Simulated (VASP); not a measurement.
A run of VASP 6.6.1 is set up as follows.

INCAR

```
SYSTEM = PtCS2
ALGO     = Normal         ! electronic algorithm
DIPOL    = 0.5 0.5 0.315
EDIFF    = 1E-6           ! SCF threshold, eV
ENCUT    = 520            ! plane-wave cutoff, eV
GGA      = PE             ! functional
GGA_COMPAT= .False.      
IDIPOL   = 3            
ISIF     = 2              ! what is computed and relaxed
ISMEAR   = 0              ! smearing method
ISPIN    = 2              ! spin polarisation
IVDW     = 12             ! dispersion correction
LASPH    = .True.         ! aspherical terms in the spheres
LCHARG   = .False.        ! write CHGCAR
LDIPOL   = .True.       
LMAXMIX  = 4              ! l up to which the mixer works
LORBIT   = 11             ! projections on sites
LREAL    = .False.        ! projectors in reciprocal space
LWAVE    = .False.        ! write WAVECAR
MAGMOM   = 0 0 0 2        ! initial moments
NBANDS   = 25             ! bands
NELM     = 200            ! most SCF steps
NELMDL   = -8           
PREC     = Accurate       ! precision mode
SIGMA    = 0.05           ! smearing width, eV
```

KPOINTS

```
k-points
0
Gamma
  9 9 1
  0 0 0
```

File POSCAR:

```
PtCS2
1.0
    3.5413052833      0.0000000000      0.0000000000
   -1.7706526417      3.0668603379      0.0000000000
    0.0000000000      0.0000000000     19.4838778560
Pt S C
1 2 1
Direct
    0.0000000000      0.0000000000      0.2690398168
    0.3333333333      0.6666666667      0.3327816928
    0.6666666667      0.3333333333      0.2052979407
    1.2222222222     -0.2222222222      0.4544207227
```

Potentials or basis: VASP PAW PBE potentials, release 64 (Pt, S, C).

Run with:

```sh
$ cat potpaw_PBE.64/Pt/POTCAR potpaw_PBE.64/S/POTCAR potpaw_PBE.64/C/POTCAR > POTCAR
$ mpirun -np 1 vasp_std > vasp.out
```

(1) Estimate the band gap on the k mesh.

(2) Estimate the net moment.

## Answers

(1) zero (filled and empty bands overlap).

(2) 2.00 μB per cell.

Caveat: spin-orbit coupling is left out, which moves the levels of the heavy elements.

Run time: the PBE+D3(BJ) single point behind this (4 atoms in its input) needed 11 min on one MPI rank of Intel Xeon 8259CL. The host was shared with other jobs, which can slow a run.
